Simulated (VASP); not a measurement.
# Ag7Sn5 in VASP: a series of runs

Runs on Ag7Sn5. Level: PBE. Tasks: single point.

Program: VASP 6.6.1. These are calculated values, not measurements. Logs are shortened: lines on timing, memory, paths and dates and some standing lists are left out, and cuts for length are marked.

## Step 1: The cell of the first run

The cell holds a disordered packing, 24 atoms: a = 8.331 Å, b = 8.221 Å, c = 8.300 Å, α = 93.31°, β = 87.31°, γ = 91.29°.

## Step 2: Single point, PBE

Input file INCAR:

```
PREC = Accurate
ENCUT = 400
EDIFF = 1E-6
ISMEAR = -1
SIGMA = 0.05
LREAL = Auto
LASPH = T
NELM = 120
ALGO = Normal
ISIF = 2
LWAVE = F
LCHARG = F
GGA = PE
ISYM = -1
NBANDS = 165
GGA_COMPAT = F
```

Input file KPOINTS:

```
explicit points
1
Reciprocal
  0.25000000   0.25000000   0.25000000 1
```

Input file POSCAR:

```
Ag7Sn5
1.0
    8.3282380000     -0.0906800000      0.1941310000
   -0.0906800000      8.2169270000     -0.2378250000
    0.1941310000     -0.2378250000      8.2945030000
Ag Sn
14 10
Direct
    0.9390983291      0.7012663832      0.9807936147
    0.7098727691      0.7811711018      0.2017309183
    0.7793320826      0.9145450372      0.4956080138
    0.1950234987      0.9656536672      0.0579163666
    0.3458542566      0.9758845125      0.5452485461
    0.1835107858      0.5734966142      0.7224305905
    0.4544287521      0.2152334026      0.2266900351
    0.0833697233      0.8846365408      0.3496811126
    0.8128333968      0.5286507479      0.7393876648
    0.7808479441      0.0757019688      0.0754136840
    0.6107706659      0.5751448262      0.4632833695
    0.7788053240      0.4394115503      0.1378179977
    0.1310898641      0.2695845008      0.8570879205
    0.0684645546      0.8978651285      0.7420365852
    0.5119355752      0.3907647753      0.9103555774
    0.8526503689      0.1381268099      0.7615792218
    0.1373649294      0.4389484773      0.1524538758
    0.3835344638      0.3421437512      0.5803776801
    0.4836929156      0.0686744346      0.8407759582
    0.1248295863      0.1986620673      0.4025950095
    0.9462386113      0.5923769775      0.4177250652
    0.3861794893      0.7039707737      0.2372025712
    0.7608459704      0.2365783666      0.4400616241
    0.5253888286      0.7326414063      0.8479877798
```

Potentials or basis: VASP PAW PBE potentials, release 64 (Ag, Sn_d).

Command:

```
$ cat potpaw_PBE.64/Ag/POTCAR potpaw_PBE.64/Sn_d/POTCAR > POTCAR
$ mpirun -np 1 vasp_std > vasp.out
```

OUTCAR:

```text
PREC = Accurate
   ENCUT = 400
   EDIFF = 1E-6
   ISMEAR = -1
   LREAL = Auto
   LASPH = T
   NELM = 120
   ISIF = 2
   GGA = PE
   ISYM = -1

 ion  position               nearest neighbor table
   1  0.939  0.701  0.981-   9 2.63   2 2.65  14 2.79  12 2.85   6 3.05   4 3.07  17 3.19  10 3.41
                             8 3.58
   2  0.710  0.781  0.202-   1 2.65   3 2.70  10 2.74  22 2.76  12 2.89  11 2.91  21 3.21  24 3.38
                             8 3.47
   3  0.779  0.915  0.496-   2 2.70  23 2.72   8 2.77  16 2.87  21 3.04  11 3.10  14 3.24
   4  0.195  0.966  0.058-   8 2.67  14 2.89  19 3.07   1 3.07  13 3.15  22 3.18   7 3.25  20 3.38
                            10 3.58
   5  0.346  0.976  0.545-  19 2.82   8 2.85  14 2.85  20 2.96  18 3.02  22 3.31   7 3.46
   6  0.184  0.573  0.722-  18 2.74  13 2.81  14 2.85   1 3.05   9 3.10  21 3.29  24 3.30  15 3.61
[... 23 lines left out ...]
  18  0.384  0.342  0.580-   6 2.74  11 2.84  20 2.86  15 2.99   5 3.02   7 3.09  13 3.11  19 3.35
                            23 3.41
  19  0.484  0.069  0.841-  15 2.68  24 2.80   5 2.82   4 3.07  16 3.16  10 3.22  18 3.35   7 3.36
                            13 3.40
  20  0.125  0.199  0.403-   8 2.61  18 2.86  17 2.94   5 2.96   7 3.05  23 3.05   4 3.38  21 3.59
                            16 3.71
  21  0.946  0.592  0.418-   8 2.71  11 2.80  17 2.90   9 2.91  12 2.97   3 3.04   2 3.21  23 3.29
                             6 3.29  20 3.59
  22  0.386  0.704  0.237-   2 2.76  11 2.97   8 3.04  17 3.05   4 3.18   5 3.31  24 3.40
  23  0.761  0.237  0.440-   3 2.72  16 2.97  20 3.05  11 3.07  12 3.09   7 3.17  10 3.23  21 3.29
                             9 3.39  18 3.41
  24  0.525  0.733  0.848-  19 2.80  15 2.89   9 3.03   6 3.30   2 3.38  22 3.40  11 3.42

IMPORTANT INFORMATION: All symmetrisations will be switched off!
NOSYMM: (Re-)initialisation of all symmetry stuff for point group C_1.

----------------------------------------------------------------------------------------

                                     Primitive cell

  volume of cell :     566.7732

  direct lattice vectors                    reciprocal lattice vectors
     8.328238000 -0.090680000  0.194131000     0.120151698  0.001245606 -0.002776409
    -0.090680000  8.216927000 -0.237825000     0.001245606  0.121813991  0.003463571
     0.194131000 -0.237825000  8.294503000    -0.002776409  0.003463571  0.120726065

  length of vectors
     8.330993812  8.220868136  8.300182383     0.120190227  0.121869588  0.120807647

  position of ions in fractional coordinates (direct lattice)
     0.939098329  0.701266383  0.980793615
     0.709872769  0.781171102  0.201730918
     0.779332083  0.914545037  0.495608014
     0.195023499  0.965653667  0.057916367
     0.345854257  0.975884513  0.545248546
     0.183510786  0.573496614  0.722430590
[... 85 lines left out ...]
   PSTRESS=    0.0 pullay stress
   NELECT =     294.0000    total number of electrons
   NUPDOWN=      -1.0000    fix difference up-down
   EMIN   =  10.00;   EMAX   =-10.00  energy-range for DOS
   EFERMI =   0.00;   METHOD = LEGACY
   ISMEAR =    -1;   SIGMA  =   0.05  broadening in eV -4-tet -1-fermi 0-gaus
   EFERMI_NEDOS =   21; number of points for ismear=-14 and -15
   IALGO  =     38    algorithm
   IMIX   =      4    mixing-type and parameters
     AMIX     =   0.40;   BMIX     =  1.00
     AMIX_MAG =   1.60;   BMIX_MAG =  1.00
  volume/ion in A,a.u.               =      23.62       159.37
  Fermi-wavevector in a.u.,A,eV,Ry     =   1.315389  2.485725 23.541452  1.730248
  Thomas-Fermi vector in A             =   2.445575
   LORBIT       =      0    0 simple, 1 ext, 2 COOP (PROOUT), +10 PAW based schemes
   GGA     = PE    functional components
   LHFCALC =     F    Hartree Fock is set to
   AEXX    =    0.0000 exact exchange contribution
   IVDW    =     0    specifies the selected vdW correction
   LEPSILON=     F    determine dielectric tensor
   LRPA    =     F    only Hartree local field effects (RPA)
 non-spin polarized calculation
  energy-cutoff  :      400.00
  volume of cell :      566.77
 maximum number of plane-waves:     10304
 NGX is ok and might be reduce to    54

 number of electron     293.9999934 magnetization

 Free energy of the ion-electron system (eV)
  ---------------------------------------------------
  ext. energy  EPLUGINS =         0.00000000
  ---------------------------------------------------
  free energy    TOTEN  =       -71.52020475 eV

  energy without entropy =      -71.45380587  energy(sigma->0) =      -71.48700531

 E-fermi :   7.0062     XC(G=0): -10.5848

 val. band max:        6.8975431090   @ k =   0.2500   0.2500   0.2500
 cond. band min:       7.1147737125   @ k =   0.2500   0.2500   0.2500
 fundamental gap:      0.2172306035
 Fermi energy:         7.0061986835

 k-point     1 :       0.2500    0.2500    0.2500
  band No.  band energies     occupation
      1     -14.7695      2.00000
      2     -14.5876      2.00000
      3     -14.5855      2.00000
      4     -14.5472      2.00000
      5     -14.5320      2.00000
      6     -14.5279      2.00000
[... 151 lines left out ...]
    158       9.2678      0.00000
    159       9.4267      0.00000
 [bands above 159 left out]

------------------------ aborting loop because EDIFF is reached ----------------------------------------

  FORCE on cell =-STRESS in cart. coord.  units (eV):
  Direction    XX          YY          ZZ          XY          YZ          ZX
  --------------------------------------------------------------------------------------
  -------------------------------------------------------------------------------------
  Total        3.6807761     14.3352018     -0.8170849     -1.0005161     -2.7209409     -2.6866503
  in kB       10.4049658     40.5233249     -2.3097684     -2.8282991     -7.6916651     -7.5947310
  external PRESSURE =      16.2061741 kB  Pullay stress =       0.0000000 kB

 VOLUME and BASIS-vectors are now :
 -----------------------------------------------------------------------------
  energy-cutoff  :      400.00
  volume of cell :      566.77
      direct lattice vectors                 reciprocal lattice vectors
     8.328238000 -0.090680000  0.194131000     0.120151698  0.001245606 -0.002776409
    -0.090680000  8.216927000 -0.237825000     0.001245606  0.121813991  0.003463571
     0.194131000 -0.237825000  8.294503000    -0.002776409  0.003463571  0.120726065

 POSITION                                       TOTAL-FORCE (eV/Angst)
 -----------------------------------------------------------------------------------
      7.94785      5.44384      8.15072         0.828641      0.432011      0.154325
      5.88032      6.30648      1.62528        -0.211478     -0.089096      0.011738
      6.50375      7.32621      4.04461        -0.387171     -0.486661      0.615644
      1.54788      7.90325      0.28859         0.376932      0.375577     -0.502021
      2.89771      7.85774      4.35762         0.061144     -0.188808     -0.267675
      1.61656      4.52393      5.89144        -0.260350      0.535501      0.261072
[... 16 lines left out ...]
      6.40048      1.77030      3.74153         0.026463      0.558849     -0.645354
      4.47375      5.77075      6.96139         0.084678     -0.495219     -0.102489
 -----------------------------------------------------------------------------------
    total drift:                               -0.003195     -0.003995      0.000462

  FREE ENERGIE OF THE ION-ELECTRON SYSTEM (eV)
  ---------------------------------------------------
  free  energy   TOTEN  =       -71.5202047527 eV

  energy  without entropy=      -71.4538058655  energy(sigma->0) =      -71.48700531
```

OSZICAR:

```text
N       E                     dE             d eps       ncg     rms          rms(c)
DAV:   1     0.398546725115E+04    0.39855E+04   -0.10768E+05   338   0.211E+03
DAV:   2     0.629855562299E+03   -0.33556E+04   -0.32946E+04   330   0.655E+02
DAV:   3    -0.159633627949E+02   -0.64582E+03   -0.61203E+03   343   0.228E+02
DAV:   4    -0.738272597956E+02   -0.57864E+02   -0.55984E+02   380   0.755E+01
DAV:   5    -0.759365234477E+02   -0.21093E+01   -0.20911E+01   364   0.134E+01    0.163E+01
DAV:   6    -0.715978221136E+02    0.43387E+01   -0.24256E+01   444   0.206E+01    0.128E+01
DAV:   7    -0.716022998775E+02   -0.44778E-02   -0.22433E+00   388   0.506E+00    0.696E+00
DAV:   8    -0.715246539697E+02    0.77646E-01   -0.34327E-01   444   0.286E+00    0.144E+00
DAV:   9    -0.715207428459E+02    0.39111E-02   -0.63357E-02   364   0.155E+00    0.297E-01
DAV:  10    -0.715201507368E+02    0.59211E-03   -0.11503E-02   452   0.514E-01    0.129E-01
DAV:  11    -0.715202018973E+02   -0.51161E-04   -0.15528E-03   340   0.194E-01    0.529E-02
DAV:  12    -0.715202065803E+02   -0.46829E-05   -0.18340E-04   452   0.864E-02    0.202E-02
DAV:  13    -0.715202055043E+02    0.10760E-05   -0.27343E-05   364   0.230E-02    0.612E-03
DAV:  14    -0.715202047527E+02    0.75161E-06   -0.38688E-06   236   0.111E-02
   1 F= -.71520205E+02 E0= -.71487005E+02  d E =-.663989E-01
```

stdout:

```text
POSCAR found type information on POSCAR AgSn
 POSCAR found :  2 types and      24 ions
 scaLAPACK will be used
 LDA part: xc-table for (Slater+PW92), standard interpolation
 POSCAR, INCAR and KPOINTS ok, starting setup
 FFT: planning ... GRIDC
 FFT: planning ... GRID_SOFT
 FFT: planning ... GRID
 WAVECAR not read
 entering main loop
```

It took 4.5 min on 1 thread of AMD EPYC 7R13, shared host; peak memory 0.39 GiB.

Results:

| Item | Value |
| --- | --- |
| Free energy | -71.5202 eV |
| Pressure | 1.6 GPa |
| Largest force | 1.312 eV/Å |

Forces in eV/Å, atoms in the order of the input:
```
Ag   0.829  0.432  0.154
Ag  -0.211 -0.089  0.012
Ag  -0.387 -0.487  0.616
Ag   0.377  0.376 -0.502
Ag   0.061 -0.189 -0.268
Ag  -0.260  0.536  0.261
Ag   0.203  0.032 -0.248
Ag   0.025 -0.825  0.262
Ag  -0.189 -0.564 -0.461
Ag  -0.063 -0.022  0.432
Ag  -0.439 -0.008  0.077
Ag  -0.297 -0.325 -0.132
Ag   0.323 -0.087 -0.026
Ag   0.231 -0.327 -0.125
Sn   0.441  1.001  0.726
Sn  -0.872  0.545 -0.067
Sn   0.728  0.063 -0.439
Sn   0.254  0.012 -0.208
Sn  -0.154 -0.645  0.208
Sn  -0.007  0.457 -0.049
Sn   0.052 -0.031  0.289
Sn  -0.755  0.084  0.237
Sn   0.026  0.559 -0.645
Sn   0.085 -0.495 -0.102
```

Levels at points of the mesh, in eV from the Fermi level:
| k point | band 144 | band 145 | band 146 | band 147 | band 148 | band 149 | band 150 | band 151 |
| --- | --- | --- | --- | --- | --- | --- | --- | --- |
| (0.25, 0.25, 0.25) | -0.72 | -0.48 | -0.42 | -0.11 | 0.11 | 0.45 | 0.74 | 0.81 |

Caveat: the atoms stand as in a frame of molecular dynamics; spin-orbit coupling is left out, which moves the levels of the heavy elements.

## Step 3: Single point, PBE

Input file INCAR:

```
SYSTEM = Ag7Sn5
PREC     = Accurate       ! precision mode
ENCUT    = 400            ! plane-wave cutoff, eV
EDIFF    = 1E-6           ! SCF threshold, eV
ISMEAR   = -1             ! smearing method
SIGMA    = 0.05           ! smearing width, eV
LREAL    = Auto         
LASPH    = .True.         ! aspherical terms in the spheres
NELM     = 120            ! most SCF steps
ALGO     = Normal         ! electronic algorithm
ISIF     = 2              ! what is computed and relaxed
LWAVE    = .False.        ! write WAVECAR
LCHARG   = .False.        ! write CHGCAR
GGA      = PE             ! functional
ISYM     = -1           
NBANDS   = 165            ! bands
GGA_COMPAT= .False.
```

KPOINTS is that of step 2.

Input file POSCAR:

```
Ag7Sn5
1.0
    8.3282380000     -0.0906800000      0.1941310000
   -0.0906800000      8.2169270000     -0.2378250000
    0.1941310000     -0.2378250000      8.2945030000
Ag Sn
14 10
Direct
    0.9389958914      0.7026461504      0.9920192457
    0.7015810729      0.7764204145      0.2029075823
    0.7832492123      0.9123474727      0.4935626746
    0.1910649490      0.9627101907      0.0554171747
    0.3518692946      0.9770970043      0.5431483185
    0.1814747068      0.5896384179      0.7283116168
    0.4644246426      0.2087832743      0.2218013137
    0.0813957842      0.8856026356      0.3413570411
    0.8107261592      0.5219042958      0.7335555619
    0.7893222941      0.0801053645      0.0877501801
    0.6077863359      0.5698696418      0.4608564345
    0.7775817646      0.4418506479      0.1297063133
    0.1395223183      0.2707535894      0.8529027436
    0.0676380871      0.8955497279      0.7417484163
    0.5159281433      0.3910518992      0.9158311561
    0.8466785801      0.1290701971      0.7680966009
    0.1379233714      0.4480455802      0.1479110006
    0.3742976713      0.3441915021      0.5830763534
    0.4871563791      0.0650317926      0.8367587583
    0.1263529745      0.1997961157      0.4059262480
    0.9400529350      0.5914481808      0.4159971667
    0.3796065655      0.6899666419      0.2444604474
    0.7530125522      0.2333373079      0.4430167022
    0.5325758777      0.7376594118      0.8432568367
```

Potentials or basis: VASP PAW PBE potentials, release 64 (Ag, Sn_d).

Command:

```
$ cat potpaw_PBE.64/Ag/POTCAR potpaw_PBE.64/Sn_d/POTCAR > POTCAR
$ mpirun -np 1 vasp_std > vasp.out
```

It took 4.4 min on 1 thread of AMD EPYC 7R13, shared host; peak memory 0.39 GiB.

It converged, with:

* Free energy: -71.5480 eV
* Pressure: 1.4 GPa
* Largest force: 1.134 eV/Å

Forces in eV/Å, atoms in the order of the input:
```
Ag   0.747  0.378 -0.433
Ag  -0.382  0.132 -0.013
Ag  -0.387 -0.482  0.631
Ag   0.558  0.468 -0.732
Ag  -0.151 -0.278 -0.364
Ag  -0.040 -0.013  0.248
Ag   0.080  0.019 -0.165
Ag   0.073 -0.846  0.561
Ag   0.034 -0.351  0.004
Ag  -0.038 -0.188  0.491
Ag  -0.513 -0.070  0.178
Ag  -0.222 -0.455  0.020
Ag   0.020 -0.168 -0.104
Ag   0.173 -0.021 -0.194
Sn   0.267  0.834  0.383
Sn  -0.489  0.759  0.032
Sn   0.421 -0.484 -0.320
Sn   0.541  0.312  0.051
Sn  -0.404  0.115  0.338
Sn  -0.331  0.407 -0.497
Sn   0.239 -0.042  0.223
Sn  -0.415  0.518  0.236
Sn   0.166  0.589 -0.552
Sn   0.050 -1.133 -0.022
```

Stress tensor (GPa, compression positive):
```
 1.18 -0.45 -0.81
-0.45  3.63 -0.75
-0.81 -0.75 -0.53
```

Levels at points of the mesh, in eV from the Fermi level:
| k point | band 143 | band 144 | band 145 | band 146 | band 147 | band 148 | band 149 | band 150 | band 151 | band 152 |
| --- | --- | --- | --- | --- | --- | --- | --- | --- | --- | --- |
| (0.25, 0.25, 0.25) | -0.95 | -0.70 | -0.53 | -0.42 | -0.09 | 0.09 | 0.43 | 0.70 | 0.79 | 0.99 |

Caveat: the atoms stand as in a frame of molecular dynamics; spin-orbit coupling is left out, which moves the levels of the heavy elements.

## Step 4: Single point, PBE

Input file INCAR:

```
SYSTEM = Ag7Sn5
PREC = Accurate ; ENCUT = 400
EDIFF = 1E-6 ; ISMEAR = -1
SIGMA = 0.05 ; LREAL = Auto
LASPH = .TRUE. ; NELM = 120
ALGO = Normal ; ISIF = 2
LWAVE = .FALSE. ; LCHARG = .FALSE.
GGA = PE ; ISYM = -1
NBANDS = 165 ; GGA_COMPAT = .FALSE.
```

KPOINTS is that of step 3.

Input file POSCAR:

```
Ag7Sn5
1.0
    8.3282380000     -0.0906800000      0.1941310000
   -0.0906800000      8.2169270000     -0.2378250000
    0.1941310000     -0.2378250000      8.2945030000
Ag Sn
14 10
Direct
    0.9409047898      0.7032237854      0.9869536980
    0.7068348873      0.7758235763      0.2047509873
    0.7883687048      0.9104027166      0.4974430320
    0.1958639627      0.9675661442      0.0470826463
    0.3456873081      0.9741933588      0.5340346387
    0.1798390384      0.5890173000      0.7316697223
    0.4600809823      0.2023737895      0.2220940260
    0.0863121366      0.8794031004      0.3342343937
    0.8158367174      0.5194716496      0.7374058635
    0.7862931423      0.0609325647      0.0894959485
    0.5973454332      0.5756010347      0.4685731080
    0.7852958206      0.4269924390      0.1311597830
    0.1396392342      0.2718123256      0.8553665557
    0.0643647688      0.9037370858      0.7401999946
    0.5214845836      0.3997046596      0.9283035327
    0.8371137933      0.1229449763      0.7711738306
    0.1360271498      0.4425527915      0.1502913473
    0.3747969680      0.3518359257      0.5847346934
    0.4909730089      0.0681905587      0.8354227298
    0.1399995622      0.1937504248      0.4016185707
    0.9345071233      0.5926853713      0.4237961691
    0.3725308977      0.6844780967      0.2388876353
    0.7517130447      0.2332750918      0.4399876453
    0.5317987213      0.7309132044      0.8362028220
```

Command:

```
$ cat potpaw_PBE.64/Ag/POTCAR potpaw_PBE.64/Sn_d/POTCAR > POTCAR
$ mpirun -np 1 vasp_std > vasp.out
```

It took 4.5 min on 1 thread of AMD EPYC 7R13, shared host; peak memory 0.39 GiB.

It converged, with:

- Free energy: -71.7355 eV
- Pressure: 1.3 GPa
- Largest force: 1.143 eV/Å

Forces in eV/Å, atoms in the order of the input:
```
Ag   0.612  0.353 -0.147
Ag  -0.632 -0.587  0.237
Ag  -0.308 -0.386  0.464
Ag   0.512  0.372 -0.509
Ag   0.190 -0.296  0.024
Ag  -0.145  0.226  0.226
Ag   0.197 -0.025 -0.227
Ag  -0.144 -0.734  0.366
Ag  -0.088 -0.513 -0.084
Ag   0.155  0.314  0.324
Ag  -0.240  0.116  0.019
Ag  -0.097 -0.091  0.021
Ag  -0.103 -0.284 -0.252
Ag   0.425 -0.334 -0.246
Sn   0.075  0.187  0.155
Sn  -0.149  1.130  0.093
Sn   0.134 -0.471 -0.235
Sn   0.560  0.013  0.402
Sn  -0.844  0.012  0.200
Sn  -0.719  0.385 -0.549
Sn   0.304 -0.127 -0.025
Sn   0.113  0.633  0.296
Sn   0.177  0.527 -0.422
Sn   0.015 -0.421 -0.131
```

Stress tensor (GPa, compression positive):
```
 1.23 -0.35 -0.69
-0.35  3.19 -0.96
-0.69 -0.96 -0.57
```

Levels at points of the mesh, in eV from the Fermi level:
| k point | band 144 | band 145 | band 146 | band 147 | band 148 | band 149 | band 150 | band 151 |
| --- | --- | --- | --- | --- | --- | --- | --- | --- |
| (0.25, 0.25, 0.25) | -0.70 | -0.55 | -0.46 | -0.08 | 0.08 | 0.36 | 0.68 | 0.82 |

Caveat: the atoms stand as in a frame of molecular dynamics; spin-orbit coupling is left out, which moves the levels of the heavy elements.

(Continued in part 2 of 2.)
